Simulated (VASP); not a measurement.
N: single point with PBE-based screened hybrid with 35 % exact exchange

The system is N.

```
CELL_PARAMETERS angstrom
3.96098 0.00000 0.00000
0.00000 3.96098 0.00000
0.00000 0.00000 5.13318
ATOMIC_POSITIONS crystal
N 0.90241 0.90241 0.00000
N 0.59759 0.40241 0.50000
N 0.09759 0.09759 0.00000
N 0.40241 0.59759 0.50000
```

```
Program             : VASP 6.6.1
Task                : single point
Functional          : PBE-based screened hybrid with 35 % exact exchange
Potentials or basis : VASP PAW PBE potentials, release 64 (N)
Cutoff              : 520 eV
k mesh              : 4 × 4 × 2
Occupations         : gaussian, width 0.01 eV
Spin                : no spin polarisation
```

The pressure is 1.8 GPa, the largest force is 0.896 eV/Å and the band gap on the k mesh is 9.52 eV (least direct gap 9.79 eV).

Forces on the atoms (eV/Å):
```
N   -0.634 -0.634  0.000
N    0.634 -0.634  0.000
N    0.634  0.634  0.000
N   -0.634  0.634  0.000
```

Stress tensor (GPa, compression positive):
```
2.44 0.00 0.00
0.00 2.44 0.00
0.00 0.00 0.56
```

Levels at points of the mesh, in eV from the valence-band top:
```
           k point  band 6  band 7  band 8  band 9  band 10  band 11  band 12  band 13  band 14  band 15
(0.00, 0.00, 0.00)   -1.26   -1.04   -1.04   -0.91    -0.27     9.52    10.83    11.33    11.33    13.85
(0.50, 0.00, 0.00)   -1.36   -1.32   -1.32   -0.26    -0.26    10.99    10.99    11.02    11.02    14.76
(0.50, 0.50, 0.00)   -1.51   -1.25   -1.25   -0.07    -0.07    10.64    10.64    12.15    12.15    14.79
(0.00, 0.00, 0.50)   -1.71   -1.06   -1.06   -0.40    -0.40    10.12    10.12    11.31    11.31    14.78
(0.50, 0.00, 0.50)   -1.50   -1.04   -1.04   -0.38    -0.38    10.42    10.42    11.48    11.48    15.44
(0.50, 0.50, 0.50)   -1.58   -1.32   -1.32    0.00     0.00    10.71    10.71    12.15    12.15    15.43
```

It took 6.7 min on 1 thread of AMD EPYC 7R13 Processor (Zen 3), with other jobs on the host, peak memory 0.25 GiB.

Caveat: the k points lie up to 0.61 Å⁻¹ apart; the standard files for N, O and F lose accuracy on very short bonds; this functional lacks dispersion, which holds the molecules together, so the pressure and a relaxed volume are unreliable; the PAW data sets were made with another functional, which shifts forces and pressure a little. A k mesh can miss the band edges.
